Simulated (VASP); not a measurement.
# CoSi (WC type) (P-6m2) in VASP: further runs

Runs on CoSi (WC type). Level: PBE. Tasks: single point.

Everything below comes from runs of VASP 6.6.1. Logs are shortened: lines on timing, memory, paths and dates and some standing lists are left out, and cuts for length are marked.

## (1) The cell of the first run

The structure is hexagonal, space group P-6m2 (No. 187). The conventional cell has a = 3.280 Å, b = 3.280 Å, c = 2.521 Å, α = 90.00°, β = 90.00°, γ = 120.00°. Co (site symmetry -6m2) has 6 Si at 2.27 Å and 2 Co at 2.52 Å within 3.0 Å. Within 3.0 Å of Si (site symmetry -6m2) lie 6 Co at 2.27 Å and 2 Si at 2.52 Å.

## (2) Single point, PBE (11.75 Å³/atom)

File POSCAR:

```
CoSi
1.0
    3.2798285676      0.0000000000      0.0000000000
   -1.6399142838      2.8404148596      0.0000000000
    0.0000000000      0.0000000000      2.5214488919
Co Si
1 1
Direct
    0.0000000000      0.0000000000      0.0000000000
    0.3333333333      0.6666666667      0.5000000000
```

File INCAR.step1:

```
SYSTEM = CoSi
ALGO = Normal
EDIFF = 1E-6
ENCUT = 520
GGA = PE
GGA_COMPAT = .FALSE.
ISIF = 2
ISMEAR = -1
LASPH = .TRUE.
LCHARG = .TRUE.
LMAXMIX = 4
LORBIT = 11
LREAL = .FALSE.
LWAVE = .FALSE.
NBANDS = 14
NEDOS = 2001
NELM = 120
PREC = Accurate
SIGMA = 0.05
```

File KPOINTS.step1:

```
k-points
0
G
  16 16 14
  0 0 0
```

File INCAR.step2:

```
SYSTEM = CoSi
ALGO = Normal
EDIFF = 1E-6
ENCUT = 520
GGA = PE
GGA_COMPAT = .FALSE.
ICHARG = 11
ISIF = 2
ISMEAR = -5
LASPH = .TRUE.
LCHARG = .FALSE.
LMAXMIX = 4
LORBIT = 10
LREAL = .FALSE.
LWAVE = .FALSE.
NEDOS = 1001
NELM = 120
PREC = Accurate
SIGMA = 0.05
```

File KPOINTS.step2:

```
k-points
0
G
  24 24 21
  0 0 0
```

Potentials or basis: VASP PAW PBE potentials, release 64 (Co, Si).

Run with:

```bash
$ cat potpaw_PBE.64/Co/POTCAR potpaw_PBE.64/Si/POTCAR > POTCAR
$ cp INCAR.step1 INCAR
$ cp KPOINTS.step1 KPOINTS
$ mpirun -np 1 vasp_std > vasp.out
$ cp INCAR.step2 INCAR
$ cp KPOINTS.step2 KPOINTS
$ mpirun -np 1 vasp_std > vasp.out
```

OUTCAR:

```text
SYSTEM = CoSi
   EDIFF = 1E-6
   ENCUT = 520
   GGA = PE
   ICHARG = 11
   ISIF = 2
   ISMEAR = -5
   LASPH = .TRUE.
   LORBIT = 10
   LREAL = .FALSE.
   NELM = 120
   PREC = Accurate

 ion  position               nearest neighbor table
   1  0.000  0.000  0.000-   2 2.27   2 2.27   2 2.27   2 2.27   2 2.27   2 2.27
   2  0.333  0.667  0.500-   1 2.27   1 2.27   1 2.27   1 2.27   1 2.27   1 2.27

  LATTYP: Found a hexagonal cell.
 ALAT       =     3.2798285676
 C/A-ratio  =     0.7687745990

  Lattice vectors:

 A1 = (   3.2798285676,   0.0000000000,   0.0000000000)
 A2 = (  -1.6399142838,   2.8404148596,   0.0000000000)
 A3 = (   0.0000000000,   0.0000000000,   2.5214488919)

Analysis of symmetry for initial positions (statically):
=====================================================================
 Subroutine PRICEL returns:
 Original cell was already a primitive cell.

 Routine SETGRP: Setting up the symmetry group for a
 hexagonal supercell.

 Subroutine GETGRP returns: Found 12 space group operations
 (whereof 12 operations were pure point group operations)
 out of a pool of 24 trial point group operations.

The static configuration has the point symmetry D_3h.

Analysis of symmetry for dynamics (positions and initial velocities):
=====================================================================
 Subroutine PRICEL returns:
 Original cell was already a primitive cell.

 Routine SETGRP: Setting up the symmetry group for a
 hexagonal supercell.

 Subroutine GETGRP returns: Found 12 space group operations
 (whereof 12 operations were pure point group operations)
 out of a pool of 24 trial point group operations.

The dynamic configuration has the point symmetry D_3h.

 Subroutine INISYM returns: Found 12 space group operations
 (whereof 12 operations are pure point group operations),
 and found     1 'primitive' translations

----------------------------------------------------------------------------------------

                                     Primitive cell

  volume of cell :      23.4900

  direct lattice vectors                    reciprocal lattice vectors
     3.279828568  0.000000000  0.000000000     0.304893984  0.176030624  0.000000000
    -1.639914284  2.840414860  0.000000000     0.000000000  0.352061248  0.000000000
     0.000000000  0.000000000  2.521448892     0.000000000  0.000000000  0.396597370

  length of vectors
     3.279828568  3.279828568  2.521448892     0.352061248  0.352061248  0.396597370

  position of ions in fractional coordinates (direct lattice)
     0.000000000  0.000000000  0.000000000
     0.333333333  0.666666667  0.500000000

  ion indices of the primitive-cell ions
   primitive index   ion index
                 1           1
                 2           2

----------------------------------------------------------------------------------------

 KPOINTS: k-points

Automatic generation of k-mesh.
 Grid dimensions read from file:
 generate k-points for:   24   24   21

 Generating k-lattice:

  Cartesian coordinates                     Fractional coordinates (reciprocal lattice)
     0.012703916  0.007334609  0.000000000     0.041666667  0.000000000  0.000000000
     0.000000000  0.014669219  0.000000000     0.000000000  0.041666667  0.000000000
     0.000000000  0.000000000  0.018885589     0.000000000  0.000000000  0.047619048

  Length of vectors
     0.014669219  0.014669219  0.018885589

  Shift w.r.t. Gamma in fractional coordinates (k-lattice)
     0.000000000  0.000000000  0.000000000

 TETIRR: Found  11988 inequivalent tetrahedra from    72576

 Subroutine IBZKPT returns following result:
 ===========================================

 Found    671 irreducible k-points:

 Following reciprocal coordinates:
            Coordinates               Weight
  0.000000  0.000000  0.000000      1.000000
  0.041667 -0.000000  0.000000      6.000000
  0.083333  0.000000  0.000000      6.000000
  0.125000  0.000000  0.000000      6.000000
  0.166667  0.000000  0.000000      6.000000
  0.208333  0.000000  0.000000      6.000000
[... 16 lines left out ...]
  0.416667  0.041667  0.000000     12.000000
  0.458333  0.041667  0.000000     12.000000
 [... further k-points ...]
   k-points           NKPTS =    671   k-points in BZ     NKDIM =    671   number of bands    NBANDS=     10
   number of dos      NEDOS =   1001   number of ions     NIONS =      2
   total plane-waves  NPLWV =  11520
   dimension x,y,z NGX =    24 NGY =   24 NGZ =   20
   dimension x,y,z NGXF=    48 NGYF=   48 NGZF=   40
   ions per type =               1   1
   NGX,Y,Z   is equivalent  to a cutoff of  12.16, 12.16, 13.19 a.u.
   NGXF,Y,Z  is equivalent  to a cutoff of  24.33, 24.33, 26.37 a.u.
 SYSTEM =  CoSi
   PREC   = accura    normal or accurate (medium, high low for compatibility)
   ISTART =      0    job   : 0-new  1-cont  2-samecut
   ICHARG =     11    charge: 1-file 2-atom 10-const
   ISPIN  =      1    spin polarized calculation?
   LNONCOLLINEAR =      F non collinear calculations
   LSORBIT =      F    spin-orbit coupling
   LASPH  =      T    aspherical Exc in radial PAW
   ENCUT  =  520.0 eV  38.22 Ry    6.18 a.u.   6.10  6.10  4.69*2*pi/ulx,y,z
   NELM   =    120;   NELMIN=  2; NELMDL=  0     # of ELM steps
   EDIFF  = 0.1E-05   stopping-criterion for ELM
   LREAL  =      F    real-space projection
   EDIFFG = 0.1E-04   stopping-criterion for IOM
   NSW    =      0    number of steps for IOM
   IBRION =     -1    ionic relax: 0-MD 1-quasi-New 2-CG
   NFREE  =      0    steps in history (QN), initial steepest desc. (CG)
   ISIF   =      2    stress and relaxation
   ISYM   =      2    0-nonsym 1-usesym 2-fastsym
   POTIM  = 0.5000    time-step for ionic-motion
   TEBEG  =    0.0;   TEEND  =   0.0 temperature during run
   PSTRESS=    0.0 pullay stress
   NELECT =      13.0000    total number of electrons
   NUPDOWN=      -1.0000    fix difference up-down
   EMIN   =  10.00;   EMAX   =-10.00  energy-range for DOS
   EFERMI =   0.00;   METHOD = LEGACY
   ISMEAR =    -5;   SIGMA  =   0.05  broadening in eV -4-tet -1-fermi 0-gaus
   EFERMI_NEDOS =   21; number of points for ismear=-14 and -15
   IALGO  =     38    algorithm
   IMIX   =      4    mixing-type and parameters
     AMIX     =   0.40;   BMIX     =  1.00
     AMIX_MAG =   1.60;   BMIX_MAG =  1.00
  volume/ion in A,a.u.               =      11.75        79.26
  Fermi-wavevector in a.u.,A,eV,Ry     =   1.344090  2.539961 24.579974  1.806577
  Thomas-Fermi vector in A             =   2.472111
   LORBIT       =     10    0 simple, 1 ext, 2 COOP (PROOUT), +10 PAW based schemes
   GGA     = PE    functional components
   LHFCALC =     F    Hartree Fock is set to
   AEXX    =    0.0000 exact exchange contribution
   IVDW    =     0    specifies the selected vdW correction
   LEPSILON=     F    determine dielectric tensor
   LRPA    =     F    only Hartree local field effects (RPA)
 non-spin polarized calculation
 Fermi weights with tetrahedron method with Bloechl corrections
  energy-cutoff  :      520.00
  volume of cell :       23.49
 maximum number of plane-waves:       654

 number of electron      12.9999996 magnetization

 Free energy of the ion-electron system (eV)
  ---------------------------------------------------
  ext. energy  EPLUGINS =         0.00000000
  ---------------------------------------------------
  free energy    TOTEN  =       -13.20403363 eV

  energy without entropy =      -13.20403363  energy(sigma->0) =      -13.20403363

 E-fermi :  10.7615     XC(G=0): -12.3271

 val. band max:       10.7708367618   @ k =   0.2917   0.2917   0.3333
 cond. band min:      10.7203134125   @ k =   0.4583   0.0833   0.0000
 fundamental gap:     -0.0505233493
 Fermi energy:        10.7615498847

 k-point     1 :       0.0000    0.0000    0.0000
  band No.  band energies     occupation
      1      -2.1156      2.00000
      2       7.2672      2.00000
      3       7.5303      2.00000
      4       7.5303      2.00000
      5       9.8019      2.00000
      6       9.8019      2.00000
      7      14.9936      0.00000
      8      14.9937      0.00000
      9      17.0205      0.00000
     10      18.4321      0.00000

 k-point     2 :       0.0417   -0.0000    0.0000
  band No.  band energies     occupation
      1      -2.0858      2.00000
      2       7.2225      2.00000
      3       7.5392      2.00000
      4       7.5451      2.00000
      5       9.7936      2.00000
      6       9.8002      2.00000
      7      14.7538      0.00000
      8      14.8656      0.00000
      9      17.0192      0.00000
     10      18.6010      0.00000

 k-point     3 :       0.0833    0.0000    0.0000
  band No.  band energies     occupation
      1      -1.9964      2.00000
      2       7.0991      2.00000
      3       7.5560      2.00000
      4       7.5893      2.00000
      5       9.7694      2.00000
      6       9.7952      2.00000
      7      14.1699      0.00000
      8      14.5376      0.00000
      9      17.0105      0.00000
     10      19.0615      0.00000

 k-point     4 :       0.1250    0.0000    0.0000
  band No.  band energies     occupation
      1      -1.8487      2.00000
      2       6.9091      2.00000
      3       7.5703      2.00000
      4       7.6624      2.00000
      5       9.7316      2.00000
      6       9.7871      2.00000
      7      13.4396      0.00000
      8      14.1054      0.00000
      9      16.9938      0.00000
     10      19.2130      0.00000
[... 222 lines left out ...]
 k-point    22 :       0.3750    0.0417    0.0000
  band No.  band energies     occupation
      1       0.2457      2.00000
      2       4.4406      2.00000
      3       7.3842      2.00000
      4       8.6787      2.00000
      5       9.4067      2.00000
      6       9.7081      2.00000
      7       9.8991      2.00000
      8      11.2498      0.00000
      9      17.0435      0.00000
     10      21.4329      0.00000

 k-point    23 :       0.4167    0.0417    0.0000
  band No.  band energies     occupation
      1       0.5809      2.00000
      2       4.0531      2.00000
      3       7.3390      2.00000
      4       8.8358      2.00000
      5       9.3811      2.00000
      6       9.7015      2.00000
      7       9.7443      2.00000
      8      10.9996      0.00000
      9      17.0340      0.00000
     10      21.7284      0.00000

 k-point    24 :       0.4583    0.0417    0.0000
  band No.  band energies     occupation
      1       0.7893      2.00000
      2       3.8158      2.00000
      3       7.3135      2.00000
      4       8.9318      2.00000
      5       9.3680      2.00000
      6       9.6707      2.00000
      7       9.6980      2.00000
      8      10.8581     -0.00473
      9      17.0292      0.00000
     10      21.8958      0.00000

 [... further k-points ...]
[... 5 lines left out ...]
  --------------------------------------------------------------------------------------
  -------------------------------------------------------------------------------------
  Total        1.8114716      1.8114716      1.8602104      0.0000000     -0.0000000      0.0000000
  in kB      123.5546294    123.5546294    126.8789471      0.0000000     -0.0000000      0.0000000
  external PRESSURE =     124.6627353 kB  Pullay stress =       0.0000000 kB

 VOLUME and BASIS-vectors are now :
 -----------------------------------------------------------------------------
  energy-cutoff  :      520.00
  volume of cell :       23.49
      direct lattice vectors                 reciprocal lattice vectors
     3.279828568  0.000000000  0.000000000     0.304893984  0.176030624  0.000000000
    -1.639914284  2.840414860  0.000000000     0.000000000  0.352061248  0.000000000
     0.000000000  0.000000000  2.521448892     0.000000000  0.000000000  0.396597370

 POSITION                                       TOTAL-FORCE (eV/Angst)
 -----------------------------------------------------------------------------------
      0.00000      0.00000      0.00000         0.000000      0.000000      0.000000
     -0.00000      1.89361      1.26072        -0.000000     -0.000000      0.000000
 -----------------------------------------------------------------------------------
    total drift:                               -0.000053      0.000031      0.000000

  FREE ENERGIE OF THE ION-ELECTRON SYSTEM (eV)
  ---------------------------------------------------
  free  energy   TOTEN  =       -13.2040336316 eV

  energy  without entropy=      -13.2040336316  energy(sigma->0) =      -13.20403363

 total charge

# of ion       s       p       d       tot
------------------------------------------
    1        0.522   0.609   7.593   8.724
    2        0.754   0.928   0.000   1.682
--------------------------------------------------
tot          1.276   1.537   7.593  10.406
```

It took 61 s on 1 thread of Intel Xeon Platinum 8488C (Sapphire Rapids), shared host; peak memory 0.3 GiB.

What came out:

```yaml
Valence_electrons_inside_the_program's_atomic_spheres: Co 8.72; Si 1.68
```

Caveat: the run has no spin polarisation; tetrahedron occupations give inexact forces and stress in metals. Spin polarisation is off, so any magnetic state and its effect on volume and gap are missing.

## (3) Single point, PBE

This run uses another cell than the first one, of 12.49 Å³/atom.

File POSCAR:

```
CoSi
1.0
    3.3652478357      0.0000000000      0.0000000000
   -1.6826239178      2.9143901157      0.0000000000
    0.0000000000      0.0000000000      2.5479476309
Co Si
1 1
Direct
    0.0000000000      0.0000000000      0.0000000000
    0.3333333333      0.6666666667      0.5000000000
```

File INCAR.step1:

```
PREC     = Accurate       # precision mode
ENCUT    = 520            # plane-wave cutoff, eV
EDIFF    = 1E-6           # SCF threshold, eV
ISMEAR   = -1             # smearing method
SIGMA    = 0.05           # smearing width, eV
LREAL    = F              # projectors in reciprocal space
LASPH    = T              # aspherical terms in the spheres
NELM     = 120            # most SCF steps
ALGO     = Normal         # electronic algorithm
ISIF     = 2              # what is computed and relaxed
LWAVE    = F              # write WAVECAR
LCHARG   = T              # write CHGCAR
LMAXMIX  = 4              # l up to which the mixer works
GGA      = PE             # functional
NBANDS   = 14             # bands
GGA_COMPAT= F            
NEDOS    = 2001           # points of the DOS
LORBIT   = 11             # projections on sites
```

File KPOINTS.step1:

```
Automatic mesh
0
Gamma
  16 16 14
```

File INCAR.step2:

```
PREC     = Accurate       # precision mode
ENCUT    = 520            # plane-wave cutoff, eV
EDIFF    = 1E-6           # SCF threshold, eV
ISMEAR   = -5             # smearing method
SIGMA    = 0.05           # smearing width, eV
LREAL    = F              # projectors in reciprocal space
LASPH    = T              # aspherical terms in the spheres
NELM     = 120            # most SCF steps
ALGO     = Normal         # electronic algorithm
ISIF     = 2              # what is computed and relaxed
LWAVE    = F              # write WAVECAR
LCHARG   = F              # write CHGCAR
LMAXMIX  = 4              # l up to which the mixer works
GGA      = PE             # functional
LORBIT   = 11             # projections on sites
NEDOS    = 2001           # points of the DOS
ICHARG   = 11             # starting density
GGA_COMPAT= F
```

File KPOINTS.step2:

```
Automatic mesh
0
Gamma
  24 24 21
```

Potentials or basis: VASP PAW PBE potentials, release 64 (Co, Si).

Run with:

```bash
$ cat potpaw_PBE.64/Co/POTCAR potpaw_PBE.64/Si/POTCAR > POTCAR
$ cp INCAR.step1 INCAR
$ cp KPOINTS.step1 KPOINTS
$ mpirun -np 1 vasp_std > vasp.out
$ cp INCAR.step2 INCAR
$ cp KPOINTS.step2 KPOINTS
$ mpirun -np 1 vasp_std > vasp.out
```

It took 97 s on 1 thread of Intel Xeon Platinum 8488C (Sapphire Rapids), shared host; peak memory 0.32 GiB.

The run converged. Its results:

```
Valence electrons inside the program's atomic spheres : Co 8.58; Si 1.64
```

Levels at points of the mesh, in eV from the Fermi level:
```
           k point  band 3  band 4  band 5  band 6  band 7  band 8  band 9  band 10
(0.00, 0.00, 0.00)   -3.03   -3.03   -0.82   -0.82    3.88    3.88    5.98     7.36
(0.50, 0.00, 0.00)   -3.10   -1.75   -1.20   -1.03   -0.91    0.08    5.78    10.81
```

Caveat: the run has no spin polarisation; tetrahedron occupations give inexact forces and stress in metals.
